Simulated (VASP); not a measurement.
# Co3C in VASP: a series of runs

Runs on Co3C. Level: PBEsol. Tasks: single point.

All numbers are computed with VASP 6.6.1; they aren't measurements. Logs are shortened: lines on timing, memory, paths and dates and some standing lists are left out, and cuts for length are marked.

## (1) The cell of the first run

The cell holds a slab with vacuum, 4 atoms: a = 2.456 Å, b = 2.456 Å, c = 22.969 Å, α = 90.00°, β = 90.00°, γ = 120.00°.

## (2) Single point, PBEsol, collinear spin, ferromagnetic start

File INCAR:

```
PREC     = Accurate       # precision mode
ENCUT    = 520            # plane-wave cutoff, eV
EDIFF    = 1E-6           # SCF threshold, eV
ISMEAR   = 0              # smearing method
SIGMA    = 0.1            # smearing width, eV
LREAL    = False          # projectors in reciprocal space
LASPH    = True           # aspherical terms in the spheres
NELM     = 150            # most SCF steps
ALGO     = Normal         # electronic algorithm
ISIF     = 2              # what is computed and relaxed
LWAVE    = False          # write WAVECAR
LCHARG   = False          # write CHGCAR
ISPIN    = 2              # spin polarisation
MAGMOM   = 1.94 1.89 1.94 2 # initial moments
LORBIT   = 11             # projections on sites
LMAXMIX  = 4              # l up to which the mixer works
LDIPOL   = True         
IDIPOL   = 3            
DIPOL    = 0.5 0.5 0.491
GGA      = PS             # functional
NBANDS   = 28             # bands
```

File KPOINTS:

```
regular mesh
0
Gamma
  12 12 1
```

File POSCAR:

```
Co3C
1.0
    2.4564223054      0.0000000000      0.0000000000
   -1.2282111527      2.1273241189      0.0000000000
    0.0000000000      0.0000000000     22.9694136133
Co C
3 1
Direct
    0.3333333333      0.6666666667      0.3700573355
    0.6664544153      0.3329088306      0.4532224950
    0.3318802872      0.6637605743      0.5470781746
   -0.0014029031     -0.0028058062      0.5936166118
```

Potentials or basis: VASP PAW PBE potentials, release 64 (Co, C).

The run is started by

```console
$ cat potpaw_PBE.64/Co/POTCAR potpaw_PBE.64/C/POTCAR > POTCAR
$ mpirun -np 1 vasp_std > vasp.out
```

OUTCAR:

```text
PREC = Accurate
   ENCUT = 520
   EDIFF = 1E-6
   ISMEAR = 0
   LREAL = False
   LASPH = True
   NELM = 150
   ISIF = 2
   ISPIN = 2
   LORBIT = 11
   GGA = PS

 ion  position               nearest neighbor table
   1  0.333  0.667  0.370-   2 2.38   2 2.38   2 2.38
   2  0.666  0.333  0.453-   1 2.38   1 2.38   1 2.38   3 2.58   3 2.58   3 2.58
   3  0.332  0.664  0.547-   4 1.78   4 1.78   4 1.78   2 2.58   2 2.58   2 2.58
   4  0.999  0.997  0.594-   3 1.78   3 1.78   3 1.78

  LATTYP: Found a hexagonal cell.
 ALAT       =     2.4564223054
 C/A-ratio  =     9.3507592578

  Lattice vectors:

 A1 = (   2.4564223054,   0.0000000000,   0.0000000000)
 A2 = (  -1.2282111527,   2.1273241189,   0.0000000000)
 A3 = (   0.0000000000,   0.0000000000,  22.9694136133)

Analysis of symmetry for initial positions (statically):
=====================================================================
 Subroutine PRICEL returns:
 Original cell was already a primitive cell.

 Routine SETGRP: Setting up the symmetry group for a
 hexagonal supercell.

 Subroutine GETGRP returns: Found  2 space group operations
 (whereof  2 operations were pure point group operations)
 out of a pool of 24 trial point group operations.

The static configuration has the point symmetry C_1h.

Analysis of symmetry for dynamics (positions and initial velocities):
=====================================================================
 Subroutine PRICEL returns:
 Original cell was already a primitive cell.

 Routine SETGRP: Setting up the symmetry group for a
 hexagonal supercell.

 Subroutine GETGRP returns: Found  2 space group operations
 (whereof  2 operations were pure point group operations)
 out of a pool of 24 trial point group operations.

The dynamic configuration has the point symmetry C_1h.

Analysis of structural, dynamic, and magnetic symmetry:
=====================================================================
 Subroutine PRICEL returns:
 Original cell was already a primitive cell.

 Routine SETGRP: Setting up the symmetry group for a
 hexagonal supercell.

 Subroutine GETGRP returns: Found  2 space group operations
 (whereof  2 operations were pure point group operations)
 out of a pool of 24 trial point group operations.

The overall configuration has the point symmetry C_1h.

 Subroutine INISYM returns: Found  2 space group operations
 (whereof  2 operations are pure point group operations),
 and found     1 'primitive' translations
[... 132 lines left out ...]
  energy-cutoff  :      520.00
  volume of cell :      120.03
 maximum number of plane-waves:      3288
   NGX =  9   NGY =  9   NGZ = 85

 dipolmoment           0.000000      0.000000     -0.021459 electrons x Angstroem

 number of electron      30.9999987 magnetization       3.7526334

 dipolmoment           0.000000      0.000000      0.012598 electrons x Angstroem

 Free energy of the ion-electron system (eV)
  ---------------------------------------------------
  ext. energy  EPLUGINS =         0.00000000
  ---------------------------------------------------
  free energy    TOTEN  =       -28.96289263 eV

  energy without entropy =      -28.95103246  energy(sigma->0) =      -28.95696254

 E-fermi :  -0.4733     XC(G=0):  -4.9827

 val. band max:       -0.4736269200   @ k =   0.4167   0.0000   0.0000
 cond. band min:      -0.4718405490   @ k =   0.0000   0.4167   0.0000
 fundamental gap:      0.0017863710
 Fermi energy:        -0.4733495731

 spin component 1

 k-point     1 :       0.0000    0.0000    0.0000
  band No.  band energies     occupation
      1     -14.7907      1.00000
      2      -8.7305      1.00000
      3      -7.1992      1.00000
      4      -6.1423      1.00000
      5      -4.0910      1.00000
      6      -4.0910      1.00000
[... 709 lines left out ...]
     26      10.0923      0.00000
     27      10.6882      0.00000

 [... further k-points ...]

 spin component 2

 k-point     1 :       0.0000    0.0000    0.0000
  band No.  band energies     occupation
      1     -14.6876      1.00000
      2      -8.6246      1.00000
      3      -6.9330      1.00000
      4      -5.6297      1.00000
      5      -3.8666      1.00000
      6      -3.8664      1.00000
[... 709 lines left out ...]
     26      10.1413      0.00000
     27      10.7872      0.00000

 [... further k-points ...]

 [bands above 27 left out]

------------------------ aborting loop because EDIFF is reached ----------------------------------------

 vacuum level on the upper side and lower side of the slab       (xc-potential included)         0.214        -0.185

  FORCE on cell =-STRESS in cart. coord.  units (eV):
  Direction    XX          YY          ZZ          XY          YZ          ZX
  --------------------------------------------------------------------------------------
  -------------------------------------------------------------------------------------
  Total        3.7703595      3.7671616      0.0377562      0.0000000      0.0116963      0.0000000
  in kB       50.3276602     50.2849744      0.5039785      0.0000000      0.1561255      0.0000000
  external PRESSURE =      33.7055377 kB  Pullay stress =       0.0000000 kB

 VOLUME and BASIS-vectors are now :
 -----------------------------------------------------------------------------
  energy-cutoff  :      520.00
  volume of cell :      120.03
      direct lattice vectors                 reciprocal lattice vectors
     2.456422305  0.000000000  0.000000000     0.407096124  0.235037057  0.000000000
    -1.228211153  2.127324119  0.000000000     0.000000000  0.470074114  0.000000000
     0.000000000  0.000000000 22.969413613     0.000000000  0.000000000  0.043536157

 POSITION                                       TOTAL-FORCE (eV/Angst)
 -----------------------------------------------------------------------------------
     -0.00000      1.41822      8.50000        -0.000000     -0.001924      0.022623
      1.22821      0.70820     10.41025         0.000000     -0.000644      0.007760
      0.00000      1.41203     12.56606         0.000000      0.000771     -0.173079
      1.22821      2.12136     13.63503         0.000000      0.001797      0.142697
 -----------------------------------------------------------------------------------
    total drift:                                0.000000     -0.000492     -0.000869

  FREE ENERGIE OF THE ION-ELECTRON SYSTEM (eV)
  ---------------------------------------------------
  free  energy   TOTEN  =       -28.9628926251 eV

  energy  without entropy=      -28.9510324582  energy(sigma->0) =      -28.95696254

 vacuum level on the upper side and lower side of the slab         5.276         4.873

 total charge

# of ion       s       p       d       tot
------------------------------------------
    1        0.500   0.452   7.264   8.217
    2        0.501   0.549   7.278   8.328
    3        0.584   0.845   7.661   9.090
    4        0.983   1.324   0.000   2.307
--------------------------------------------------
tot          2.568   3.170  22.203  27.942

 magnetization (x)

# of ion       s       p       d       tot
------------------------------------------
    1       -0.010  -0.044   1.726   1.672
    2       -0.012  -0.035   1.722   1.675
    3        0.009  -0.012   0.302   0.299
    4        0.012   0.058   0.000   0.070
--------------------------------------------------
tot         -0.001  -0.033   3.750   3.717
```

It took 9.1 min on 1 thread of Intel Xeon 8481C, shared host; peak memory 0.41 GiB.

What came out:

```yaml
Free_energy: -28.9629 eV
Largest_force: 0.173 eV/Å
Net_moment: 3.75 μB per cell
Site_moments: Co +1.67, +1.68, +0.30; C +0.07 μB
Valence_electrons_inside_the_program's_atomic_spheres: Co 8.22, 8.33, 9.09; C 2.31
```

Forces on the atoms (eV/Å):
```
Co   0.000 -0.002  0.023
Co   0.000 -0.001  0.008
Co   0.000  0.001 -0.173
C    0.000  0.002  0.143
```

Caveat: the PAW data sets were made with another functional, which shifts forces and pressure a little.

## (3) Single point, PBEsol, collinear spin, ferromagnetic start

File INCAR:

```
  ALGO = Normal
  DIPOL = 0.5 0.5 0.491
  EDIFF = 1E-6
  ENCUT = 520
  GGA = PS
  GGA_COMPAT = F
  IDIPOL = 3
  ISIF = 2
  ISMEAR = 0
  ISPIN = 2
  LASPH = T
  LCHARG = F
  LDIPOL = T
  LMAXMIX = 4
  LORBIT = 11
  LREAL = F
  LWAVE = F
  MAGMOM = 1.94 1.89 1.94 2
  NBANDS = 40
  NELM = 200
  NELMDL = -8
  PREC = Accurate
  SIGMA = 0.1
```

File KPOINTS:

```
k-points
0
Gamma
  12 12 1
```

File POSCAR:

```
Co3C
1.0
    2.4564223054      0.0000000000      0.0000000000
   -1.2282111527      2.1273241189      0.0000000000
    0.0000000000      0.0000000000     22.9694136133
Co C
3 1
Direct
    0.3333333333      0.6666666667      0.3700573355
    0.6666666667      0.3333333333      0.4532728312
    0.3333333333      0.6666666667      0.5470131610
    0.0000000000      0.0000000000      0.5935272389
```

Potentials or basis: VASP PAW PBE potentials, release 64 (Co_sv, C).

The run is started by

```console
$ cat potpaw_PBE.64/Co_sv/POTCAR potpaw_PBE.64/C/POTCAR > POTCAR
$ mpirun -np 1 vasp_std > vasp.out
```

OUTCAR:

```text
EDIFF = 1E-6
   ENCUT = 520
   GGA = PS
   ISIF = 2
   ISMEAR = 0
   ISPIN = 2
   LASPH = T
   LORBIT = 11
   LREAL = F
   NELM = 200
   NELMDL = -8
   PREC = Accurate

 ion  position               nearest neighbor table
   1  0.333  0.667  0.370-   2 2.38   2 2.38   2 2.38
   2  0.667  0.333  0.453-   1 2.38   1 2.38   1 2.38
   3  0.333  0.667  0.547-   4 1.78   4 1.78   4 1.78
   4  0.000  0.000  0.594-   3 1.78   3 1.78   3 1.78

[... 1823 lines left out ...]
  energy-cutoff  :      520.00
  volume of cell :      120.03
      direct lattice vectors                 reciprocal lattice vectors
     2.456422305  0.000000000  0.000000000     0.407096124  0.235037057  0.000000000
    -1.228211153  2.127324119  0.000000000     0.000000000  0.470074114  0.000000000
     0.000000000  0.000000000 22.969413613     0.000000000  0.000000000  0.043536157

 POSITION                                       TOTAL-FORCE (eV/Angst)
 -----------------------------------------------------------------------------------
     -0.00000      1.41822      8.50000         0.000000      0.000000      0.002158
      1.22821      0.70911     10.41141         0.000000      0.000000      0.015619
     -0.00000      1.41822     12.56457        -0.000000      0.000000     -0.044794
      0.00000      0.00000     13.63297        -0.000000      0.000000      0.027017
 -----------------------------------------------------------------------------------
    total drift:                                0.000001      0.000001      0.012036

  FREE ENERGIE OF THE ION-ELECTRON SYSTEM (eV)
  ---------------------------------------------------
  free  energy   TOTEN  =       -29.2023840250 eV

  energy  without entropy=      -29.1904567615  energy(sigma->0) =      -29.19642039

 vacuum level on the upper side and lower side of the slab         5.675         5.272

 total charge

# of ion       s       p       d       tot
------------------------------------------
    1        2.256   6.096   6.696  15.048
    2        2.253   6.125   6.687  15.065
    3        2.286   6.201   6.867  15.355
    4        0.983   1.326   0.000   2.310
--------------------------------------------------
tot          7.779  19.748  20.250  47.777

 magnetization (x)

# of ion       s       p       d       tot
------------------------------------------
    1       -0.002  -0.012   1.727   1.712
    2       -0.003  -0.008   1.724   1.713
    3        0.006  -0.003   0.311   0.314
    4        0.012   0.060   0.000   0.072
--------------------------------------------------
tot          0.013   0.037   3.761   3.812
```

Wall time 10 min (1 thread of Intel Xeon Platinum 8488C (Sapphire Rapids), shared host); peak memory 0.36 GiB.

Results:

```yaml
Free_energy: -29.2024 eV
Largest_force: 0.045 eV/Å
Net_moment: 3.77 μB per cell
Site_moments: Co +1.71, +0.31 (each value once); C +0.07 μB
Valence_electrons_inside_the_program's_atomic_spheres: Co 15.05, 15.06, 15.36; C 2.31
```

Forces in eV/Å, atoms in the order of the input:
```
Co   0.000  0.000  0.002
Co   0.000  0.000  0.016
Co   0.000  0.000 -0.045
C    0.000  0.000  0.027
```

Caveat: the PAW data sets were made with another functional, which shifts forces and pressure a little.
